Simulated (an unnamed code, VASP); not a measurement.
## B2SbAs: VASP beside the unnamed code

INCAR

```
  PREC = Accurate
  ENCUT = 520
  EDIFF = 1E-6
  ISMEAR = 0
  SIGMA = 0.01
  LREAL = False
  LASPH = True
  NELM = 80
  ALGO = Normal
  ISIF = 2
  LWAVE = False
  LCHARG = False
  GGA = PE
  NBANDS = 16
```

Contents of KPOINTS:

```
regular mesh
0
Gamma
  6 6 4
```

Contents of POSCAR:

```
B2SbAs
1.0
    3.5992932379      0.0000000000      0.0000000000
    0.0000000000      3.5992932379      0.0000000000
    0.0000000000      0.0000000000      5.1067886590
As B Sb
1 2 1
Direct
    0.0000000000      0.0000000000      0.0000000000
    0.0000000000      0.5000000000      0.7699636601
    0.5000000000      0.0000000000      0.2300363399
    0.5000000000      0.5000000000      0.5000000000
```

Input for the unnamed code:

```yaml
crystal:
  lattice:
    - [3.5992932379, 0.0, 0.0]
    - [0.0, 3.5992932379, 0.0]
    - [0.0, 0.0, 5.106788659]
  atoms:
    - { symbol: As, position: [0.0, 0.0, 0.0] }
    - { symbol: B, position: [0.0, 0.5, 0.7699636601] }
    - { symbol: Sb, position: [0.5, 0.5, 0.5] }
    - { symbol: B, position: [0.5, 0.0, 0.2300363399] }
kpoints:
  mp_grid: { grid: [6, 6, 4] }
hamiltonian:
  xc: pbe
scf:
  occupations: { method: fixed }
  n_extra_bands: 5
output:
  forces: true
  stress: true
  eigenvalues: true
```

Alike in both runs: task single point; functional PBE; k mesh 6 × 6 × 4; no spin polarisation.

|  | VASP | unnamed code |
| --- | --- | --- |
| version | VASP 6.6.1 | unnamed code |
| potentials or method | VASP PAW PBE potentials, release 64 (As, B, Sb) | plane waves, PAW |
| plane-wave cutoff (eV) | 520 | 420 |
| occupations | gaussian, width 0.01 eV | fixed |
| valence electrons in the cell | 16 | 36 |

|  | VASP | unnamed code | unnamed code less VASP |
| --- | --- | --- | --- |
| gap on the k mesh at the Fermi level (eV) | 0.86 | 0.87 | +0.007 |
| pressure (GPa) | -2.6 | -3.1 | -0.44 |
| rms of the force components (eV/Å) | 0.007 | 0.020 | +0.0131 |

VASP's potentials hold 16 valence electrons a cell and the unnamed code's 36, so a difference there can come from the potentials and not from the codes.

Spin-orbit coupling is off throughout.

How long it took:

- unnamed code: 3.2 s of wall time on 2 threads of an Arm Neoverse V1, started by `dft run input.yaml --threads 2 --pin off --max-ram 2764MiB --backend cpu --events-out ev --progress --plain --runs-dir out`.

Each time is that of a single run on a shared host, so it is rough. A run may also have computed things that aren't shown. The unnamed code was a development build. These times show the scale of the cost.
